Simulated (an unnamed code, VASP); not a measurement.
Tl in VASP and in the unnamed code

Contents of INCAR:

```
  ALGO = Normal
  EDIFF = 1E-7
  ENCUT = 520
  GGA = CA
  ISIF = 2
  ISMEAR = -1
  LASPH = T
  LCHARG = F
  LREAL = F
  LWAVE = F
  NBANDS = 20
  NELM = 60
  PREC = Accurate
  SIGMA = 1.0
```

KPOINTS

```
k-points
0
Gamma
  11 11 6
```

POSCAR

```
Tl
1.0
    3.4014029632      0.0000000000      0.0000000000
   -1.7007014816      2.9457013746      0.0000000000
    0.0000000000      0.0000000000      5.4430041633
Tl
2
Direct
    0.3333333333      0.6666666667      0.2500000000
    0.6666666667      0.3333333333      0.7500000000
```

Input for the unnamed code:

```yaml
crystal:
  lattice:
    - [3.4014029632, 0.0, 0.0]
    - [-1.7007014816, 2.9457013746, 0.0]
    - [0.0, 0.0, 5.4430041633]
  atoms:
    - { symbol: Tl, position: [0.3333333333, 0.6666666667, 0.25] }
    - { symbol: Tl, position: [0.6666666667, 0.3333333333, 0.75] }
hamiltonian:
  xc: lda
  pseudopotentials:
    kind: paw
    paw:
      Tl: "pseudopotentials/Tl.paw"
basis:
  ecutwfc: 420
  fft_grid_basis: typed
kpoints:
  mp_grid: { grid: [11, 11, 6], shift: [0, 0, 0] }
magnetization:
  spin_polarized: false
scf:
  occupations: { method: fermi_dirac, width: 1.0 }
  lower_state_search: "off"
output:
  stress: true
```

Alike in both runs: task single point; functional LDA; k mesh 11 × 11 × 6; occupations fermi-dirac, width 1 eV; no spin polarisation.

|  | VASP | unnamed code |
| --- | --- | --- |
| version | VASP 6.6.1 | unnamed code |
| potentials or method | VASP PAW LDA potentials, release 64 (Tl_d) | plane waves (420 eV) with PAW, scalar-relativistic |
| plane-wave cutoff (eV) | 520 | 420 |
| valence electrons in the cell | 26 | 26 |

The unnamed code gave:

- pressure (GPa): 3.4
- traceless stress, the component that is largest in VASP (GPa): 0.38

Question: Which values does VASP return?

Answer: Pressure (GPa): 3.4; traceless stress, the component that is largest in VASP (GPa): 0.39.

The unnamed code warns that its potentials were made for another functional, while VASP's fit it. LDA's correlation is that of Perdew and Zunger in VASP and of Perdew and Wang (1992) in the unnamed code.

Neither program's run includes spin-orbit coupling.

Time and hardware:

|  | VASP | unnamed code |
| --- | --- | --- |
| wall time | not given | 1.7 s |
| run on | 1 core | 2 threads |
| processor | Intel Xeon Platinum 8488C (Sapphire Rapids) | Arm Neoverse V1 |
| launch command | `mpirun -np 1 vasp_std > vasp.out` | `dft run input.yaml --threads 2 --pin off --max-ram 5120MiB --backend cpu --events-out ev --progress --plain --runs-dir out` |

Each run was timed once on a shared host, so it is rough. A run may also have computed things that aren't shown. The unnamed code was a development build. These times show the scale of the cost.
